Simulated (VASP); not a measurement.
Wanted: the native input for a VASP 6.6.1 run.

- Task: single point
- Functional: LDA
- Potentials or basis: VASP PAW LDA potentials, release 64 (Sn_d)
- Cutoff: 500 eV
- k mesh: 6 × 6 × 6
- Occupations: gaussian, width 0.05 eV
- Spin: no spin polarisation
- Dipole correction: no
- Further INCAR settings: ALGO = Normal; EDIFF = 1e-06; NBANDS = 21

The structure of Sn lies in POSCAR:

```
Sn
1.0
    0.0000000000      3.0745820924      3.0745820924
    3.0745820924      0.0000000000      3.0745820924
    3.0745820924      3.0745820924      0.0000000000
Sn
2
Direct
    0.0000000000      0.0000000000      0.0000000000
    0.2500000000      0.2500000000      0.2500000000
```

This isn't the form of Sn at room conditions, which is tetragonal (white tin).

The input as run:

INCAR

```
SYSTEM = Sn
PREC = Accurate ; ENCUT = 500
EDIFF = 1E-6 ; ISMEAR = 0
SIGMA = 0.05 ; LREAL = .FALSE.
LASPH = .TRUE. ; NELM = 120
ALGO = Normal ; ISIF = 2
LWAVE = .FALSE. ; LCHARG = .TRUE.
GGA = CA ; LELF = .TRUE.
LVHAR = .TRUE. ; NBANDS = 21
GGA_COMPAT = .FALSE.
```

KPOINTS

```
regular mesh
0
G
  6 6 6
  0 0 0
```

Potentials or basis: VASP PAW LDA potentials, release 64 (Sn_d).

Command:

```console
$ cat potpaw_LDA.64/Sn_d/POTCAR > POTCAR
$ mpirun -np 1 vasp_std > vasp.out
```

Results of the run:

- Pressure: 10.1 GPa

Caveat: the cell stands under pressure.

Run time: 8.4 s on 1 thread of Intel(R) Xeon(R) Processor (Emerald Rapids), on a shared host, peak memory 0.15 GiB.
